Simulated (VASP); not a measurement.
Runs of VASP 6.6.1 on WS2. The structure is that of space group P6_3/mmc (No. 194), or close to it. The cells are those of the table. 

```csv
cell,gap on the mesh (eV),pressure (GPa),largest force (eV/Å)
"a = 3.201, b = 3.201, c = 12.583 Å, angles 90.0, 90.0, 120.0°, 6 atoms",1.10,-6.4,1.34
"a = 3.242, b = 3.242, c = 12.745 Å, angles 90.0, 90.0, 120.0°, 6 atoms",(a),-11.1,1.84
"a = 3.115, b = 3.115, c = 12.245 Å, angles 90.0, 90.0, 120.0°, 6 atoms",(d),6.5,0.05
"a = 3.180, b = 3.180, c = 12.500 Å, angles 90.0, 90.0, 120.0°, 6 atoms",1.08,-3.7,1.06
"a = 3.222, b = 3.222, c = 12.664 Å, angles 90.0, 90.0, 120.0°, 6 atoms",1.11,-8.9,1.60
"a = 3.137, b = 3.137, c = 12.331 Å, angles 90.0, 90.0, 120.0°, 6 atoms",(c),2.7,0.41
"a = 3.159, b = 3.159, c = 12.416 Å, angles 90.0, 90.0, 120.0°, 6 atoms",1.07,(b),0.75
```

Alike in all rows: task single point; level PBE; potentials or basis VASP PAW PBE potentials, release 64 (W_sv, S); no spin polarisation; k mesh 10 × 10 × 3; cutoff (eV) 520; smearing fermi-dirac 0.05 eV.

Estimate the missing entries.

(a) 1.12; (b) -0.7; (c) 1.05; (d) 1.02.

Caveats: spin-orbit coupling is left out, which moves the levels of the heavy elements; this functional lacks dispersion, which binds layers or chains, so the pressure and a relaxed spacing across them are unreliable; forces of over 1 eV/Å act on the atoms, so gaps and moduli don't describe the material at rest (at least some runs); the stress differs along the axes, from -10 to -5 GPa (at least some runs); the stress differs along the axes, from -15 to -9 GPa (at least some runs); the cell stands under pressure (at least some runs); the cell stands under tension (at least some runs).

A k mesh can miss the band edges, and the runs leave out spin-orbit coupling on W.

Timing: 7 timed runs behind this (PBE single point; inputs of 6 atoms) took 52 to 60 s of wall time each (median 59 s), on one MPI rank of Intel Xeon 6975P-C (Granite Rapids). Launch command: `mpirun -np 1 vasp_std > vasp.out`. The hosts were shared with other jobs, which can slow a run.
